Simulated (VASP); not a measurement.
# Li2Se (Fm-3m) in VASP: further runs

Li2Se is run at these levels: r2SCAN; tasks: relaxation of cell and atoms, single point.

Program: VASP 6.6.1. These are calculated values, not measurements. Logs are shortened: lines on timing, memory, paths and dates and some standing lists are left out, and cuts for length are marked.

**1. The cell of the first run**

It takes space group Fm-3m (No. 225, cubic). Conventional cell: a = 5.987 Å, b = 5.987 Å, c = 5.987 Å, α = 90.00°, β = 90.00°, γ = 90.00°. Li (site symmetry -43m) has 4 Se at 2.59 Å and 6 Li at 2.99 Å within 3.4 Å. Within 3.4 Å of Se (site symmetry m-3m) lie 8 Li at 2.59 Å.

**2. Relaxation of cell and atoms, r2SCAN, target pressure 15 GPa, at which the enthalpy is minimised**

Input file POSCAR:

```
Li2Se
1.0
    2.9934064428      2.9934064428      0.0000000000
   -2.9934064428      2.9934064428      0.0000000000
    0.0000000000      2.9934064428      2.9934064428
Li Se
2 1
Direct
    0.2500000000      0.7500000000      0.5000000000
    0.7500000000      0.2500000000      0.5000000000
    0.0000000000      0.0000000000      0.0000000000
```

Input file INCAR.step1:

```
SYSTEM = Li2Se
ALGO = Normal
EDIFF = 1E-5
EDIFFG = -0.005
ENCUT = 830
GGA = PE
GGA_COMPAT = .False.
IBRION = 2
ISIF = 3
ISMEAR = 0
LASPH = .True.
LCHARG = .False.
LREAL = .False.
LWAVE = .True.
NELM = 120
NELMIN = 4
NSW = 100
PREC = Accurate
SIGMA = 0.01
```

Input file INCAR.step2:

```
SYSTEM = Li2Se
ALGO = Normal
EDIFF = 1E-7
EDIFFG = -0.002
ENCUT = 830
GGA_COMPAT = .False.
IBRION = 2
ISIF = 3
ISMEAR = 0
ISTART = 1
LASPH = .True.
LCHARG = .False.
LMIXTAU = .True.
LREAL = .False.
LWAVE = .False.
METAGGA = R2SCAN
NELM = 120
NELMIN = 4
NSW = 100
PREC = Accurate
PSTRESS = 150.0
SIGMA = 0.01
```

Input file KPOINTS:

```
k-points
0
Gamma
  8 8 8
  0 0 0
```

Potentials or basis: VASP PAW PBE potentials, release 64 (Li_sv, Se).

The run is started by

```bash
cat potpaw_PBE.64/Li_sv/POTCAR potpaw_PBE.64/Se/POTCAR > POTCAR
cp INCAR.step1 INCAR
mpirun -np 1 vasp_std > vasp.out
cp INCAR.step2 INCAR
mpirun -np 1 vasp_std > vasp.out
```

OUTCAR:

```text
SYSTEM = Li2Se
   EDIFF = 1E-7
   EDIFFG = -0.002
   ENCUT = 830
   IBRION = 2
   ISIF = 3
   ISMEAR = 0
   ISTART = 1
   LASPH = .True.
   LREAL = .False.
   METAGGA = R2SCAN
   NELM = 120
   NELMIN = 4
   NSW = 100
   PREC = Accurate
   PSTRESS = 150.0

 ion  position               nearest neighbor table
   1  0.250  0.750  0.500-   3 2.59   3 2.59   3 2.59   3 2.59
   2  0.750  0.250  0.500-   3 2.59   3 2.59   3 2.59   3 2.59
   3  0.000  0.000  0.000-   1 2.59   2 2.59   1 2.59   2 2.59   2 2.59   1 2.59   2 2.59   1 2.59

  LATTYP: Found a face centered cubic cell.
 ALAT       =     5.9868128856

  Lattice vectors:

 A1 = (   0.0000000000,   2.9934064428,   2.9934064428)
 A2 = (   2.9934064428,   0.0000000000,   2.9934064428)
 A3 = (   2.9934064428,   2.9934064428,   0.0000000000)

Analysis of symmetry for initial positions (statically):
=====================================================================
 Subroutine PRICEL returns:
 Original cell was already a primitive cell.

 Routine SETGRP: Setting up the symmetry group for a
 face centered cubic supercell.

 Subroutine GETGRP returns: Found 48 space group operations
 (whereof 48 operations were pure point group operations)
 out of a pool of 48 trial point group operations.

The static configuration has the point symmetry O_h .

Analysis of symmetry for dynamics (positions and initial velocities):
=====================================================================
 Subroutine PRICEL returns:
 Original cell was already a primitive cell.

 Routine SETGRP: Setting up the symmetry group for a
 face centered cubic supercell.

 Subroutine GETGRP returns: Found 48 space group operations
 (whereof 48 operations were pure point group operations)
 out of a pool of 48 trial point group operations.

The dynamic configuration has the point symmetry O_h .

 Subroutine INISYM returns: Found 48 space group operations
 (whereof 48 operations are pure point group operations),
 and found     1 'primitive' translations

----------------------------------------------------------------------------------------

                                     Primitive cell

  volume of cell :      53.6447

  direct lattice vectors                    reciprocal lattice vectors
     2.993406443  2.993406443  0.000000000     0.167033782  0.167033782 -0.167033782
    -2.993406443  2.993406443  0.000000000    -0.167033782  0.167033782 -0.167033782
     0.000000000  2.993406443  2.993406443     0.000000000  0.000000000  0.334067565

  length of vectors
[... 70 lines left out ...]
   dimension x,y,z NGXF=    80 NGYF=   80 NGZF=   80
   ions per type =               2   1
   NGX,Y,Z   is equivalent  to a cutoff of  15.71, 15.71, 15.71 a.u.
   NGXF,Y,Z  is equivalent  to a cutoff of  31.42, 31.42, 31.42 a.u.
 SYSTEM =  Li2Se
   PREC   = accura    normal or accurate (medium, high low for compatibility)
   ISTART =      1    job   : 0-new  1-cont  2-samecut
   ICHARG =      0    charge: 1-file 2-atom 10-const
   ISPIN  =      1    spin polarized calculation?
   LNONCOLLINEAR =      F non collinear calculations
   LSORBIT =      F    spin-orbit coupling
   LASPH  =      T    aspherical Exc in radial PAW
   ENCUT  =  830.0 eV  61.00 Ry    7.81 a.u.   9.94  9.94  9.94*2*pi/ulx,y,z
   NELM   =    120;   NELMIN=  4; NELMDL=  0     # of ELM steps
   EDIFF  = 0.1E-06   stopping-criterion for ELM
   LREAL  =      F    real-space projection
   EDIFFG = -.2E-02   stopping-criterion for IOM
   NSW    =    100    number of steps for IOM
   IBRION =      2    ionic relax: 0-MD 1-quasi-New 2-CG
   NFREE  =      1    steps in history (QN), initial steepest desc. (CG)
   ISIF   =      3    stress and relaxation
   ISYM   =      2    0-nonsym 1-usesym 2-fastsym
   POTIM  = 0.5000    time-step for ionic-motion
   TEBEG  =    0.0;   TEEND  =   0.0 temperature during run
   PSTRESS=  150.0 pullay stress
   NELECT =      12.0000    total number of electrons
   NUPDOWN=      -1.0000    fix difference up-down
   EMIN   =  10.00;   EMAX   =-10.00  energy-range for DOS
   EFERMI =   0.00;   METHOD = LEGACY
   ISMEAR =     0;   SIGMA  =   0.01  broadening in eV -4-tet -1-fermi 0-gaus
   EFERMI_NEDOS =   21; number of points for ismear=-14 and -15
   IALGO  =     38    algorithm
   IMIX   =      4    mixing-type and parameters
     AMIX     =   0.40;   BMIX     =  1.00
     AMIX_MAG =   1.60;   BMIX_MAG =  1.00
  volume/ion in A,a.u.               =      17.88       120.67
  Fermi-wavevector in a.u.,A,eV,Ry     =   0.993786  1.877983 13.437259  0.987611
  Thomas-Fermi vector in A             =   2.125692
   LORBIT       =      0    0 simple, 1 ext, 2 COOP (PROOUT), +10 PAW based schemes
   METAGGA = R2SCAN    functional components
   LHFCALC =     F    Hartree Fock is set to
   AEXX    =    0.0000 exact exchange contribution
   IVDW    =     0    specifies the selected vdW correction
   LEPSILON=     F    determine dielectric tensor
   LRPA    =     F    only Hartree local field effects (RPA)
 conjugate gradient relaxation of ions
 non-spin polarized calculation
 Gauss-broadening in eV      SIGMA  =   0.01
  energy-cutoff  :      830.00
  volume of cell :       53.64
 maximum number of plane-waves:      2936
   NGX = 19   NGY = 19   NGZ = 19

--------------------------------------- Ionic step        1  -------------------------------------------

 number of electron      12.0000003 magnetization

 Free energy of the ion-electron system (eV)
  ---------------------------------------------------
  ext. energy  EPLUGINS =         0.00000000
  ---------------------------------------------------
  free energy    TOTEN  =       -23.43931912 eV

  energy without entropy =      -23.43931912  energy(sigma->0) =      -23.43931912

 E-fermi :   0.9275     XC(G=0):  -8.6550

 val. band max:        0.7535596718   @ k =   0.0000   0.0000   0.0000
 cond. band min:       4.2108191848   @ k =   0.5000   0.5000   0.0000
 fundamental gap:      3.4572595130
 Fermi energy:         0.9274937280

 k-point     1 :       0.0000    0.0000    0.0000
  band No.  band energies     occupation
      1     -45.3882      2.00000
      2     -45.3644      2.00000
      3     -11.0399      2.00000
      4       0.7536      2.00000
      5       0.7536      2.00000
      6       0.7536      2.00000
      7       4.9302      0.00000
      8       7.0648      0.00000
      9       7.0648      0.00000
     10       7.0648      0.00000
[... 376 lines left out ...]
--------------------------------------- Ionic step        3  -------------------------------------------

 number of electron      11.9999997 magnetization

 Free energy of the ion-electron system (eV)
  ---------------------------------------------------
  ext. energy  EPLUGINS =         0.00000000
  ---------------------------------------------------
  free energy    TOTEN  =       -22.98233882 eV

  energy without entropy =      -22.98233882  energy(sigma->0) =      -22.98233882

 E-fermi :   2.5612     XC(G=0):  -9.7247

 val. band max:        2.4880115604   @ k =   0.0000   0.0000   0.0000
 cond. band min:       5.6440507748   @ k =   0.5000   0.5000   0.0000
 fundamental gap:      3.1560392144
 Fermi energy:         2.5612358567

 k-point     1 :       0.0000    0.0000    0.0000
  band No.  band energies     occupation
      1     -43.3781      2.00000
      2     -43.3103      2.00000
      3     -10.1666      2.00000
      4       2.4880      2.00000
      5       2.4880      2.00000
      6       2.4880      2.00000
      7       7.9968      0.00000
      8       8.8392      0.00000
      9       8.8392      0.00000
     10       8.8392      0.00000
[... 333 lines left out ...]
  energy  without entropy=      -22.9823388239  energy(sigma->0) =      -22.98233882

  enthalpy is  TOTEN    =       -19.1079687909 eV   P V=        3.8743700329

 reached required accuracy - stopping structural energy minimisation
```

OUTCAR.step1:

```text
SYSTEM = Li2Se
   EDIFF = 1E-5
   EDIFFG = -0.005
   ENCUT = 830
   GGA = PE
   IBRION = 2
   ISIF = 3
   ISMEAR = 0
   LASPH = .True.
[... 681 lines left out ...]
  -------------------------------------------------------------------------------------
  Total       -0.0050307     -0.0050307     -0.0050307     -0.0000000     -0.0000000     -0.0000000
  in kB       -0.1487597     -0.1487597     -0.1487597     -0.0000000     -0.0000000     -0.0000000
  external PRESSURE =      -0.1487597 kB  Pullay stress =       0.0000000 kB
[... 18 lines left out ...]
  FREE ENERGIE OF THE ION-ELECTRON SYSTEM (eV)
  ---------------------------------------------------
  free  energy   TOTEN  =       -11.1307674301 eV

  energy  without entropy=      -11.1307674301  energy(sigma->0) =      -11.13076743

 reached required accuracy - stopping structural energy minimisation
```

Wall time 7.2 min (1 thread of Intel Xeon Platinum 8488C (Sapphire Rapids), shared host); peak memory 0.28 GiB.

What came out:

| Property | Result |
| --- | --- |
| Free energy | -22.9823 eV |
| Relaxed volume | 13.79 Å³/atom |
| Relaxed cell | a = 3.883 Å, b = 3.883 Å, c = 3.883 Å, α = 60.00°, β = 60.00°, γ = 90.00° |
| Space group after relaxing (to 0.1 Å) | Fm-3m (No. 225) |
| Energy change on relaxing (the run minimises the enthalpy) | +152.3 meV/atom |
| Ionic steps | 3 |
| Pressure after relaxing | 15.0 GPa |
| Band gap on the k mesh | 3.16 eV (least direct gap 5.26 eV) |

Step by step:
```csv
step,energy change (eV),largest force (eV/Å),pressure (GPa),volume (Å³)
1,0.0000,0.0000,-0.16,53.64
2,0.4409,0.0000,14.62,41.55
3,0.4570,0.0000,15.01,41.38
```

Final structure:
```
CELL_PARAMETERS angstrom
2.74534 2.74534 0.00000
-2.74534 2.74534 0.00000
0.00000 2.74534 2.74534
ATOMIC_POSITIONS crystal
Li 0.25000 0.75000 0.50000
Li 0.75000 0.25000 0.50000
Se 0.00000 0.00000 0.00000
```

Levels at points of the mesh, in eV from the valence-band top:
```tsv
k point	band 4	band 5	band 6	band 7	band 8	band 9
(0.00, 0.00, 0.00)	0.00	0.00	0.00	5.51	6.35	6.35
(0.50, 0.00, 0.00)	-3.96	-0.77	-0.77	6.64	6.64	7.18
(0.50, 0.50, 0.00)	-2.97	-2.10	-2.10	3.16	7.64	13.34
```

Caveat: the cell is relaxed towards a set pressure, so the run minimises the enthalpy, not the energy; the volume moved by over 15 % at a fixed basis, so the end points are rough; the PAW data sets were made with another functional, which shifts forces and pressure a little.

**3. Single point, r2SCAN**

POSCAR is that of step 2.

Input file INCAR.step1:

```
  PREC = Accurate
  ENCUT = 830
  ISMEAR = 0
  SIGMA = 0.01
  LREAL = False
  LASPH = True
  NELM = 120
  NBANDS = 13
  GGA = PE
  ALGO = Normal
  EDIFF = 1E-5
  LWAVE = True
  LCHARG = False
  GGA_COMPAT = False
```

Input file INCAR.step2:

```
  PREC = Accurate
  ENCUT = 830
  EDIFF = 1E-6
  ISMEAR = 0
  SIGMA = 0.01
  LREAL = False
  LASPH = True
  NELM = 120
  ALGO = Normal
  ISIF = 2
  LWAVE = False
  LCHARG = False
  METAGGA = R2SCAN
  LMIXTAU = True
  NBANDS = 13
  ISTART = 1
  GGA_COMPAT = False
```

Input file KPOINTS:

```
Automatic mesh
0
Gamma
  8 8 8
```

Potentials or basis: VASP PAW PBE potentials, release 64 (Li_sv, Se).

The run is started by

```bash
cat potpaw_PBE.64/Li_sv/POTCAR potpaw_PBE.64/Se/POTCAR > POTCAR
cp INCAR.step1 INCAR
mpirun -np 1 vasp_std > vasp.out
cp INCAR.step2 INCAR
mpirun -np 1 vasp_std > vasp.out
```

It took 2.6 min on 1 thread of AMD EPYC 7R43 (Zen 3), shared host; peak memory 0.24 GiB.

Results (log left out):

```
Free energy            : -23.4393 eV
Pressure               : -0.2 GPa
Band gap on the k mesh : 3.46 eV (least direct gap 4.18 eV)
```

Levels at points of the mesh, in eV from the valence-band top:
```
           k point  band 2  band 3  band 4  band 5  band 6  band 7  band 8  band 9  band 10  band 11
(0.00, 0.00, 0.00)  -46.12  -11.79    0.00    0.00    0.00    4.18    6.31    6.31     6.31    11.21
(0.50, 0.00, 0.00)  -46.13  -11.41   -2.92   -0.53   -0.53    5.98    6.60    6.60     8.64    12.66
(0.50, 0.50, 0.00)  -46.13  -11.29   -2.27   -1.45   -1.45    3.46    7.00   11.38    11.38    12.67
```

Caveat: the PAW data sets were made with another functional, which shifts forces and pressure a little.
